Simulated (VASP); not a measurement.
# AlN in VASP: notebook, part 2 of 2

VASP 6.6.1.

**3. Single point, PBEsol**

Input file INCAR:

```
SYSTEM = AlN
  PREC = Accurate
  ENCUT = 520
  EDIFF = 1E-7
  ISMEAR = 0
  SIGMA = 0.05
  LREAL = Auto
  LASPH = .True.
  NELM = 60
  ALGO = Normal
  ISIF = 2
  LWAVE = .False.
  LCHARG = .False.
  LDIPOL = .True.
  IDIPOL = 3
  DIPOL = 0.5 0.5 0.500
  GGA = PS
  NBANDS = 46
```

Input file KPOINTS:

```
regular mesh
0
Gamma
  5 9 1
  0 0 0
```

Input file POSCAR:

```
AlN
1.0
    6.2273852928      0.0000000000      0.0000000000
   -1.5568463232      2.6965369313      0.0000000000
    0.0000000000      0.0000000000     23.0632484656
N Al
8 8
Direct
    0.1666666667      0.6666666667      0.3251926983
    0.6666666667      0.6666666667      0.3251926983
    0.3333333333      0.3333333333      0.4332307432
    0.8333333333      0.3333333333      0.4332307432
    0.1677750057      0.6678521657      0.5424385926
    0.6651672747      0.6652164774      0.5457745199
    0.3279859499      0.3280811451      0.6508414760
    0.8372074960      0.3372663328      0.6495821939
    0.3333333333      0.3333333333      0.3506931670
    0.8333333333      0.3333333333      0.3506931670
    0.1666666667      0.6666666667      0.4587312119
    0.6666666667      0.6666666667      0.4587312119
    0.3266203780      0.3267023370      0.5655962126
    0.8388421606      0.3388920139      0.5634989825
    0.1643575931      0.6644355864      0.6809727733
    0.6647060088      0.6647624794      0.6590505726
```

Potentials or basis: VASP PAW PBE potentials, release 64 (N, Al).

Run with:

```console
$ cat potpaw_PBE.64/N/POTCAR potpaw_PBE.64/Al/POTCAR > POTCAR
$ mpirun -np 1 vasp_std > vasp.out
```

OUTCAR:

```text
SYSTEM = AlN
   PREC = Accurate
   ENCUT = 520
   EDIFF = 1E-7
   ISMEAR = 0
   LREAL = Auto
   LASPH = .True.
   NELM = 60
   ISIF = 2
   GGA = PS

 ion  position               nearest neighbor table
   1  0.167  0.667  0.325-   9 1.89   9 1.89  10 1.89
   2  0.667  0.667  0.325-  10 1.89  10 1.89   9 1.89
   3  0.333  0.333  0.433-  11 1.89  11 1.89  12 1.89   9 1.90
   4  0.833  0.333  0.433-  12 1.89  12 1.89  11 1.89  10 1.90
   5  0.168  0.668  0.542-  14 1.84  13 1.86  13 1.86  11 1.93
   6  0.665  0.665  0.546-  14 1.86  14 1.86  13 1.88  12 2.01
   7  0.328  0.328  0.651-  16 1.83  15 1.92  15 1.92  13 1.97
   8  0.837  0.337  0.650-  16 1.83  16 1.83  15 1.91  14 1.99
   9  0.333  0.333  0.351-   1 1.89   1 1.89   2 1.89   3 1.90  11 3.07  11 3.07  12 3.07  10 3.11
                            10 3.11  10 3.11  10 3.11
  10  0.833  0.333  0.351-   2 1.89   2 1.89   1 1.89   4 1.90  12 3.07  12 3.07  11 3.07   9 3.11
                             9 3.11   9 3.11   9 3.11
  11  0.167  0.667  0.459-   3 1.89   3 1.89   4 1.89   5 1.93  14 2.99  13 3.04  13 3.04   9 3.07
                             9 3.07  10 3.07  12 3.11  12 3.11  12 3.11  12 3.11
[... 264 lines left out ...]
      6     -14.1824      2.00000
[... 1070 lines left out ...]
     43       6.0737      0.00000
     44       6.3348      0.00000
 [bands above 44 left out]

------------------------ aborting loop because EDIFF is reached ----------------------------------------

 vacuum level on the upper side and lower side of the slab       (xc-potential included)        -1.868         1.683

  FORCE on cell =-STRESS in cart. coord.  units (eV):
  Direction    XX          YY          ZZ          XY          YZ          ZX
  --------------------------------------------------------------------------------------
  -------------------------------------------------------------------------------------
  Total        0.9805021      0.4203448     -1.7361000      0.4547139      0.0246176      0.0250002
  in kB        4.0562668      1.7389362     -7.1821214      1.8811188      0.1018414      0.1034242
  external PRESSURE =      -0.4623061 kB  Pullay stress =       0.0000000 kB

 VOLUME and BASIS-vectors are now :
 -----------------------------------------------------------------------------
  energy-cutoff  :      520.00
  volume of cell :      387.29
      direct lattice vectors                 reciprocal lattice vectors
     6.227385293  0.000000000  0.000000000     0.160581039  0.092711506  0.000000000
    -1.556846323  2.696536931  0.000000000     0.000000000  0.370846024  0.000000000
     0.000000000  0.000000000 23.063248466     0.000000000  0.000000000  0.043359026

 POSITION                                       TOTAL-FORCE (eV/Angst)
 -----------------------------------------------------------------------------------
      0.00000      1.79769      7.50000        -0.016614     -0.010940      2.029166
      3.11369      1.79769      7.50000         0.015601      0.007545      2.032876
      1.55685      0.89885      9.99171         0.049709      0.030364      2.008511
      4.67054      0.89885      9.99171        -0.051638     -0.028557      2.244019
      0.00506      1.80089     12.51040        -0.004335     -0.002419     -0.013306
      3.10661      1.79378     12.58733         0.003342      0.001819     -0.017319
[... 8 lines left out ...]
     -0.01091      1.79168     15.70544        -0.003198     -0.002242      0.002037
      3.10445      1.79256     15.19985         0.002136      0.000927      0.003871
 -----------------------------------------------------------------------------------
    total drift:                               -0.004792     -0.003426     -0.005397

  FREE ENERGIE OF THE ION-ELECTRON SYSTEM (eV)
  ---------------------------------------------------
  free  energy   TOTEN  =      -117.2501228571 eV

  energy  without entropy=     -117.2373399644  energy(sigma->0) =     -117.24373141

 vacuum level on the upper side and lower side of the slab         4.198         7.819
```

OSZICAR:

```text
N       E                     dE             d eps       ncg     rms          rms(c)
DAV:   1     0.434826397276E+03    0.43483E+03   -0.26038E+04  2132   0.113E+03
DAV:   2    -0.630753029218E+02   -0.49790E+03   -0.47159E+03  2928   0.257E+02
DAV:   3    -0.138050146398E+03   -0.74975E+02   -0.74052E+02  2672   0.102E+02
[... 38 lines left out ...]
DAV:  42    -0.117250121582E+03   -0.68863E-06   -0.18971E-07  2038   0.205E-03    0.969E-04
DAV:  43    -0.117250122280E+03   -0.69851E-06   -0.48026E-08  1752   0.963E-04    0.106E-03
DAV:  44    -0.117250122678E+03   -0.39745E-06   -0.16390E-08  1734   0.619E-04    0.521E-04
DAV:  45    -0.117250122814E+03   -0.13621E-06   -0.15006E-08  1684   0.477E-04    0.400E-04
DAV:  46    -0.117250122857E+03   -0.43018E-07   -0.49170E-09  1678   0.312E-04
   1 F= -.11725012E+03 E0= -.11724373E+03  d E =-.127829E-01
```

stdout:

```text
POSCAR found type information on POSCAR N Al
 POSCAR found :  2 types and      16 ions
 scaLAPACK will be used
 -----------------------------------------------------------------------------
|                                                                             |
|                                                                             |
|     You enforced a specific xc type in the INCAR file but a different       |
[... 22 lines left out ...]
 -----------------------------------------------------------------------------

 POSCAR, INCAR and KPOINTS ok, starting setup
 FFT: planning ... GRIDC
 FFT: planning ... GRID_SOFT
 FFT: planning ... GRID
 WAVECAR not read
 entering main loop
```

It took 31 min on 1 thread of Intel Xeon 6975P-C (Granite Rapids), shared host; peak memory 0.58 GiB.

Results:

```
Free energy            : -117.2501 eV
Largest force          : 2.733 eV/Å
Band gap on the k mesh : zero (bands 32 and 33 overlap by 0.31 eV)
```

Forces in eV/Å, atoms in the order of the input:
```
N   -0.017 -0.011  2.029
N    0.016  0.008  2.033
N    0.050  0.030  2.009
N   -0.052 -0.029  2.244
N   -0.004 -0.002 -0.013
N    0.003  0.002 -0.017
N   -0.003 -0.001 -0.015
N    0.007  0.004  0.003
Al   0.012  0.007 -2.641
Al  -0.009 -0.005 -2.733
Al   0.132  0.077 -1.549
Al  -0.137 -0.079 -1.377
Al   0.005  0.003  0.017
Al  -0.003 -0.002  0.006
Al  -0.003 -0.002  0.002
Al   0.002  0.001  0.004
```

Levels at points of the mesh, in eV from the Fermi level:
```
           k point  band 30  band 31  band 32  band 33  band 34  band 35
(0.00, 0.00, 0.00)    -0.52    -0.16     0.12     0.12     1.08     2.34
```

Caveat: the PAW data sets were made with another functional, which shifts forces and pressure a little.
